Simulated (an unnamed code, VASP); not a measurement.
**Two plane-wave programs on KBr**

The input INCAR:

```
SYSTEM = KBr
PREC     = Accurate       ! precision mode
ENCUT    = 520            ! plane-wave cutoff, eV
EDIFF    = 1E-6           ! SCF threshold, eV
ISMEAR   = 0              ! smearing method
SIGMA    = 0.05           ! smearing width, eV
LREAL    = .FALSE.        ! projectors in reciprocal space
LASPH    = .TRUE.         ! aspherical terms in the spheres
NELM     = 100            ! most SCF steps
ALGO     = Normal         ! electronic algorithm
ISIF     = 2              ! what is computed and relaxed
LWAVE    = .FALSE.        ! write WAVECAR
LCHARG   = .TRUE.         ! write CHGCAR
GGA      = PE             ! functional
LELF     = .TRUE.         ! ELF
LVHAR    = .TRUE.       
NBANDS   = 15             ! bands
```

KPOINTS

```
Automatic mesh
0
G
  6 6 6
  0 0 0
```

File POSCAR:

```
KBr
1.0
    0.0000000000      3.0455625000      3.2925000000
    3.0455625000      0.0000000000      3.2925000000
    3.0455625000      3.0455625000      0.0000000000
K Br
1 1
Direct
    0.0000000000      0.0000000000      0.0000000000
    0.5000000000      0.5000000000      0.5000000000
```

Input for the unnamed code:

```yaml
crystal:
  lattice:
    - [0.0, 3.0455625, 3.2925]
    - [3.0455625, 0.0, 3.2925]
    - [3.0455625, 3.0455625, 0.0]
  atoms:
    - { symbol: K, position: [0.0, 0.0, 0.0] }
    - { symbol: Br, position: [0.5, 0.5, 0.5] }
basis:
  ecutwfc: 420
kpoints:
  mp_grid: { grid: [6, 6, 6] }
hamiltonian:
  xc: pbe
scf:
  occupations: { method: gaussian, width: 0.05 }
output:
  forces: true
  stress: true
  eigenvalues: true
```

Change from the starting cell: strain -0.0750 x Voigt [1, 1, 0, 0, 0, 0], atoms carried along.

Alike in both runs: task single point; functional PBE; k mesh 6 × 6 × 6; occupations gaussian, width 0.05 eV; no spin polarisation.

```csv
,VASP,unnamed code
version,VASP 6.6.1,unnamed code
potentials or method,"VASP PAW PBE potentials, release 64 (K_sv, Br)","scalar-relativistic, plane waves, PAW"
plane-wave cutoff (eV),520,420
valence electrons in the cell,16,16
```

```csv
,VASP,unnamed code,unnamed code less VASP
gap on the k mesh at the Fermi level (eV),4.84,4.84,+0.003
least direct gap on the mesh (eV),4.84,4.84,+0.003
pressure (GPa),5.3,5.2,-0.10
"traceless stress, the component that is largest in VASP (GPa)",-3.36,-3.30,+0.052
```

Time and hardware:

|  | unnamed code | VASP |
| --- | --- | --- |
| wall time | 1.7 s | not given |
| run on | 1 thread | 1 core |
| processor | not recorded | Intel Xeon 6975P-C (Granite Rapids) |
| launch command | `dft run input.yaml --threads 1 --pin off --max-ram 1228MiB --backend cpu --events-out ev --progress --plain --runs-dir out` | `mpirun -np 1 vasp_std > vasp.out` |

Each time is that of a single run on a host shared with other jobs, which can slow it. A run may also have computed things that aren't shown. The unnamed code was a development build.
